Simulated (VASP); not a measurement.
# KBr (Pmma) in VASP: notebook

The runs below take KBr through single point, with LDA.

Program: VASP 6.6.1. These are calculated values, not measurements. Logs are shortened: lines on timing, memory, paths and dates and some standing lists are left out, and cuts for length are marked.

## 1. The cell of the first run

Symmetry: Pmma, No. 51, orthorhombic system. The conventional cell has a = 7.532 Å, b = 3.766 Å, c = 3.766 Å, α = 90.00°, β = 90.00°, γ = 90.00°. Within 4.2 Å of K (site symmetry 2/m) lie 8 Br at 3.20 to 3.33 Å and 6 K at 3.77 Å. Br (site symmetry mm2) has 8 K at 3.20 to 3.33 Å and 6 Br at 3.77 Å within 4.2 Å.

## 2. Single point, LDA (atoms displaced along a vibrational mode, the cell strained)

File INCAR:

```
SYSTEM = KBr
ALGO = Normal ; EDIFF = 1E-6
ENCUT = 520 ; GGA = CA
ISIF = 2 ; ISMEAR = 0
LASPH = .TRUE. ; LCHARG = .TRUE.
LELF = .TRUE. ; LREAL = .FALSE.
LVHAR = .TRUE. ; LWAVE = .FALSE.
NBANDS = 24 ; NELM = 80
PREC = Accurate ; SIGMA = 0.05
```

File KPOINTS:

```
k-points
0
G
  6 6 4
  0 0 0
```

File POSCAR:

```
KBr
1.0
    3.7660509792      0.0000000000      0.0000000000
    0.0000000000      3.7660509792      0.0000000000
    0.0000000000      0.0000000000      7.5321019583
K Br
2 2
Direct
    0.0000000000      0.0000000000      0.0000000000
    0.0000000000      0.0000000000      0.5000000000
    0.4709139306      0.5000000000      0.2500000000
    0.5290860694      0.5000000000      0.7500000000
```

Potentials or basis: VASP PAW LDA potentials, release 64 (K_sv, Br).

Launch:

```bash
$ cat potpaw_LDA.64/K_sv/POTCAR potpaw_LDA.64/Br/POTCAR > POTCAR
$ mpirun -np 1 vasp_std > vasp.out
```

OUTCAR:

```text
SYSTEM = KBr
   EDIFF = 1E-6
   ENCUT = 520
   GGA = CA
   ISIF = 2
   ISMEAR = 0
   LASPH = .TRUE.
   LREAL = .FALSE.
   NELM = 80
   PREC = Accurate

 ion  position               nearest neighbor table
   1  0.000  0.000  0.000-   3 3.20   4 3.20   3 3.20   4 3.20   2 3.77   2 3.77
   2  0.000  0.000  0.500-   3 3.20   4 3.20   3 3.20   4 3.20   1 3.77   1 3.77
   3  0.471  0.500  0.250-   1 3.20   2 3.20   1 3.20   2 3.20
   4  0.529  0.500  0.750-   1 3.20   2 3.20   1 3.20   2 3.20

  LATTYP: Found a simple tetragonal cell.
 ALAT       =     3.7660509792
 C/A-ratio  =     2.0000000000

  Lattice vectors:

 A1 = (   3.7660509792,   0.0000000000,   0.0000000000)
 A2 = (   0.0000000000,   3.7660509792,   0.0000000000)
 A3 = (   0.0000000000,   0.0000000000,   7.5321019583)

Analysis of symmetry for initial positions (statically):
=====================================================================
 Subroutine PRICEL returns:
 Original cell was already a primitive cell.

 Routine SETGRP: Setting up the symmetry group for a
 simple tetragonal supercell.

 Subroutine GETGRP returns: Found  8 space group operations
 (whereof  4 operations were pure point group operations)
 out of a pool of 16 trial point group operations.

The static configuration has the point symmetry C_2h.
 The point group associated with its full space group is D_2h.

Analysis of symmetry for dynamics (positions and initial velocities):
=====================================================================
 Subroutine PRICEL returns:
 Original cell was already a primitive cell.

 Routine SETGRP: Setting up the symmetry group for a
 simple tetragonal supercell.

 Subroutine GETGRP returns: Found  8 space group operations
 (whereof  4 operations were pure point group operations)
 out of a pool of 16 trial point group operations.

The dynamic configuration has the point symmetry C_2h.
 The point group associated with its full space group is D_2h.

 Subroutine INISYM returns: Found  8 space group operations
 (whereof  4 operations are pure point group operations),
 and found     1 'primitive' translations

----------------------------------------------------------------------------------------

                                     Primitive cell

  volume of cell :     106.8289

  direct lattice vectors                    reciprocal lattice vectors
     3.766050979  0.000000000  0.000000000     0.265530128  0.000000000  0.000000000
     0.000000000  3.766050979  0.000000000     0.000000000  0.265530128  0.000000000
     0.000000000  0.000000000  7.532101958     0.000000000  0.000000000  0.132765064

  length of vectors
     3.766050979  3.766050979  7.532101958     0.265530128  0.265530128  0.132765064

  position of ions in fractional coordinates (direct lattice)
     0.000000000  0.000000000  0.000000000
     0.000000000  0.000000000  0.500000000
     0.470913931  0.500000000  0.250000000
     0.529086069  0.500000000  0.750000000

  ion indices of the primitive-cell ions
   primitive index   ion index
                 1           1
                 2           2
                 3           3
                 4           4

----------------------------------------------------------------------------------------

 KPOINTS: k-points

Automatic generation of k-mesh.
 Grid dimensions read from file:
 generate k-points for:    6    6    4

 Generating k-lattice:

  Cartesian coordinates                     Fractional coordinates (reciprocal lattice)
     0.044255021  0.000000000  0.000000000     0.166666667  0.000000000  0.000000000
     0.000000000  0.044255021  0.000000000     0.000000000  0.166666667  0.000000000
     0.000000000  0.000000000  0.033191266     0.000000000  0.000000000  0.250000000

  Length of vectors
     0.044255021  0.044255021  0.033191266

  Shift w.r.t. Gamma in fractional coordinates (k-lattice)
     0.000000000  0.000000000  0.000000000

 Subroutine IBZKPT returns following result:
 ===========================================

 Found     48 irreducible k-points:

 Following reciprocal coordinates:
            Coordinates               Weight
  0.000000  0.000000  0.000000      1.000000
  0.166667  0.000000  0.000000      2.000000
  0.000000  0.166667  0.000000      2.000000
  0.333333  0.000000  0.000000      2.000000
  0.000000  0.333333  0.000000      2.000000
  0.500000  0.000000  0.000000      1.000000
[... 16 lines left out ...]
  0.000000  0.500000  0.250000      2.000000
  0.166667  0.166667  0.250000      8.000000
 [... further k-points ...]
   k-points           NKPTS =     48   k-points in BZ     NKDIM =     48   number of bands    NBANDS=     24
   number of dos      NEDOS =    301   number of ions     NIONS =      4
   total plane-waves  NPLWV =  43904
   dimension x,y,z NGX =    28 NGY =   28 NGZ =   56
   dimension x,y,z NGXF=    56 NGYF=   56 NGZF=  112
   ions per type =               2   2
   NGX,Y,Z   is equivalent  to a cutoff of  12.36, 12.36, 12.36 a.u.
   NGXF,Y,Z  is equivalent  to a cutoff of  24.72, 24.72, 24.72 a.u.
 SYSTEM =  KBr
   PREC   = accura    normal or accurate (medium, high low for compatibility)
   ISTART =      0    job   : 0-new  1-cont  2-samecut
   ICHARG =      2    charge: 1-file 2-atom 10-const
   ISPIN  =      1    spin polarized calculation?
   LNONCOLLINEAR =      F non collinear calculations
   LSORBIT =      F    spin-orbit coupling
   LASPH  =      T    aspherical Exc in radial PAW
   ENCUT  =  520.0 eV  38.22 Ry    6.18 a.u.   7.00  7.00 14.00*2*pi/ulx,y,z
   NELM   =     80;   NELMIN=  2; NELMDL= -5     # of ELM steps
   EDIFF  = 0.1E-05   stopping-criterion for ELM
   LREAL  =      F    real-space projection
   EDIFFG = 0.1E-04   stopping-criterion for IOM
   NSW    =      0    number of steps for IOM
   IBRION =     -1    ionic relax: 0-MD 1-quasi-New 2-CG
   NFREE  =      0    steps in history (QN), initial steepest desc. (CG)
   ISIF   =      2    stress and relaxation
   ISYM   =      2    0-nonsym 1-usesym 2-fastsym
   POTIM  = 0.5000    time-step for ionic-motion
   TEBEG  =    0.0;   TEEND  =   0.0 temperature during run
   PSTRESS=    0.0 pullay stress
   NELECT =      32.0000    total number of electrons
   NUPDOWN=      -1.0000    fix difference up-down
   EMIN   =  10.00;   EMAX   =-10.00  energy-range for DOS
   EFERMI =   0.00;   METHOD = LEGACY
   ISMEAR =     0;   SIGMA  =   0.05  broadening in eV -4-tet -1-fermi 0-gaus
   EFERMI_NEDOS =   21; number of points for ismear=-14 and -15
   IALGO  =     38    algorithm
   IMIX   =      4    mixing-type and parameters
     AMIX     =   0.40;   BMIX     =  1.00
     AMIX_MAG =   1.60;   BMIX_MAG =  1.00
  volume/ion in A,a.u.               =      26.71       180.23
  Fermi-wavevector in a.u.,A,eV,Ry     =   1.095373  2.069955 16.324837  1.199842
  Thomas-Fermi vector in A             =   2.231695
   LORBIT       =      0    0 simple, 1 ext, 2 COOP (PROOUT), +10 PAW based schemes
   GGA     = CA    functional components
   LHFCALC =     F    Hartree Fock is set to
   AEXX    =    0.0000 exact exchange contribution
   IVDW    =     0    specifies the selected vdW correction
   LEPSILON=     F    determine dielectric tensor
   LRPA    =     F    only Hartree local field effects (RPA)
 non-spin polarized calculation
 Gauss-broadening in eV      SIGMA  =   0.05
  energy-cutoff  :      520.00
  volume of cell :      106.83
 maximum number of plane-waves:      2924
   NGX = 15   NGY = 15   NGZ = 29

 number of electron      32.0000003 magnetization

 Free energy of the ion-electron system (eV)
  ---------------------------------------------------
  ext. energy  EPLUGINS =         0.00000000
  ---------------------------------------------------
  free energy    TOTEN  =       -13.51073502 eV

  energy without entropy =      -13.51073502  energy(sigma->0) =      -13.51073502

 E-fermi :   0.6138     XC(G=0):  -9.2306

 val. band max:        0.3096761715   @ k =   0.5000   0.0000   0.0000
 cond. band min:       4.5568266038   @ k =   0.0000   0.0000   0.0000
 fundamental gap:      4.2471504324
 Fermi energy:         0.6138440287

 k-point     1 :       0.0000    0.0000    0.0000
  band No.  band energies     occupation
      1     -27.7596      2.00000
      2     -27.7305      2.00000
      3     -13.2273      2.00000
      4     -13.0135      2.00000
      5     -11.4001      2.00000
      6     -11.3966      2.00000
[... 16 lines left out ...]
     23       8.9917      0.00000
     24      10.1921      0.00000

 k-point     2 :       0.1667    0.0000    0.0000
  band No.  band energies     occupation
      1     -27.7524      2.00000
      2     -27.7240      2.00000
      3     -13.1323      2.00000
      4     -13.0391      2.00000
      5     -11.4426      2.00000
      6     -11.3841      2.00000
[... 16 lines left out ...]
     23       9.5715      0.00000
     24       9.6190      0.00000

 k-point     3 :       0.0000    0.1667    0.0000
  band No.  band energies     occupation
      1     -27.7524      2.00000
      2     -27.7240      2.00000
      3     -13.1091      2.00000
      4     -13.0640      2.00000
      5     -11.4413      2.00000
      6     -11.3902      2.00000
[... 16 lines left out ...]
     23       9.5966      0.00000
     24       9.5983      0.00000

 k-point     4 :       0.3333    0.0000    0.0000
  band No.  band energies     occupation
      1     -27.7379      2.00000
      2     -27.7111      2.00000
      3     -13.1749      2.00000
      4     -12.8025      2.00000
      5     -11.6213      2.00000
      6     -11.5165      2.00000
[... 16 lines left out ...]
     23       8.6481      0.00000
     24       9.7259      0.00000

 k-point     5 :       0.0000    0.3333    0.0000
  band No.  band energies     occupation
      1     -27.7378      2.00000
      2     -27.7110      2.00000
      3     -13.1689      2.00000
      4     -12.8106      2.00000
      5     -11.6212      2.00000
      6     -11.5079      2.00000
[... 451 lines left out ...]
 k-point    22 :       0.5000    0.0000    0.2500
  band No.  band energies     occupation
      1     -27.7268      2.00000
      2     -27.7084      2.00000
      3     -13.1568      2.00000
      4     -12.7285      2.00000
      5     -11.6578      2.00000
      6     -11.5828      2.00000
[... 16 lines left out ...]
     23       8.5937      0.00000
     24       9.3389      0.00000

 k-point    23 :       0.0000    0.5000    0.2500
  band No.  band energies     occupation
      1     -27.7267      2.00000
      2     -27.7083      2.00000
      3     -13.1556      2.00000
      4     -12.7287      2.00000
      5     -11.6578      2.00000
      6     -11.5800      2.00000
[... 16 lines left out ...]
     23       8.7331      0.00000
     24       9.4152      0.00000

 k-point    24 :       0.1667    0.1667    0.2500
  band No.  band energies     occupation
      1     -27.7413      2.00000
      2     -27.7217      2.00000
      3     -13.0564      2.00000
      4     -12.9958      2.00000
      5     -11.4898      2.00000
      6     -11.4653      2.00000
[... 16 lines left out ...]
     23       9.2171      0.00000
     24       9.4347      0.00000

 [... further k-points ...]
[... 5 lines left out ...]
  --------------------------------------------------------------------------------------
  -------------------------------------------------------------------------------------
  Total        1.0452015      1.1014151      1.0634722      0.0000000      0.0000000      0.0000000
  in kB       15.6755222     16.5185919     15.9495394      0.0000000      0.0000000      0.0000000
  external PRESSURE =      16.0478845 kB  Pullay stress =       0.0000000 kB

 VOLUME and BASIS-vectors are now :
 -----------------------------------------------------------------------------
  energy-cutoff  :      520.00
  volume of cell :      106.83
      direct lattice vectors                 reciprocal lattice vectors
     3.766050979  0.000000000  0.000000000     0.265530128  0.000000000  0.000000000
     0.000000000  3.766050979  0.000000000     0.000000000  0.265530128  0.000000000
     0.000000000  0.000000000  7.532101958     0.000000000  0.000000000  0.132765064

 POSITION                                       TOTAL-FORCE (eV/Angst)
 -----------------------------------------------------------------------------------
      0.00000      0.00000      0.00000        -0.000000      0.000000      0.000000
      0.00000      0.00000      3.76605        -0.000000      0.000000      0.000000
      1.77349      1.88303      1.88303         0.151003      0.000000      0.000000
      1.99257      1.88303      5.64908        -0.151003     -0.000000     -0.000000
 -----------------------------------------------------------------------------------
    total drift:                                0.000000     -0.000000      0.000000

  FREE ENERGIE OF THE ION-ELECTRON SYSTEM (eV)
  ---------------------------------------------------
  free  energy   TOTEN  =       -13.5107350199 eV

  energy  without entropy=      -13.5107350199  energy(sigma->0) =      -13.51073502
```

Wall time 3.3 min (1 thread of Intel Xeon 8259CL, shared host); peak memory 0.21 GiB.

Results:

* Free energy: -13.5107 eV
* Pressure: 1.6 GPa
* Largest force: 0.151 eV/Å
* Band gap on the k mesh: 4.25 eV

Forces on the atoms (eV/Å):
```
K    0.000  0.000  0.000
K    0.000  0.000  0.000
Br   0.151  0.000  0.000
Br  -0.151  0.000  0.000
```

Levels at points of the mesh, in eV from the valence-band top:
```tsv
k point	band 12	band 13	band 14	band 15	band 16	band 17	band 18	band 19	band 20	band 21
(0.00, 0.00, 0.00)	-0.39	-0.39	-0.34	-0.34	-0.33	4.25	5.20	5.23	6.79	7.03
(0.50, 0.00, 0.00)	-1.87	-1.85	-0.41	-0.39	0.00	4.89	6.37	6.81	7.06	7.88
(0.00, 0.50, 0.00)	-1.86	-1.85	-0.40	-0.37	0.00	4.87	6.37	6.78	7.04	7.81
(0.50, 0.50, 0.00)	-2.12	-2.11	-1.86	-1.86	-0.01	4.86	6.39	7.57	7.61	7.63
(0.00, 0.00, 0.50)	-1.76	-0.36	-0.36	-0.36	-0.36	5.56	5.56	5.76	5.76	6.95
(0.50, 0.00, 0.50)	-2.34	-1.21	-1.21	-0.20	-0.20	5.99	5.99	6.82	6.82	8.66
(0.00, 0.50, 0.50)	-2.33	-1.23	-1.23	-0.19	-0.19	6.00	6.00	6.81	6.81	8.63
(0.50, 0.50, 0.50)	-1.99	-1.98	-1.98	-1.21	-1.21	5.95	5.95	7.58	7.58	7.68
```

Caveat: the cell differs from its parent crystal (atoms displaced along a vibrational mode, the cell strained). A k mesh can miss the band edges.

[end of part 1 of 2]
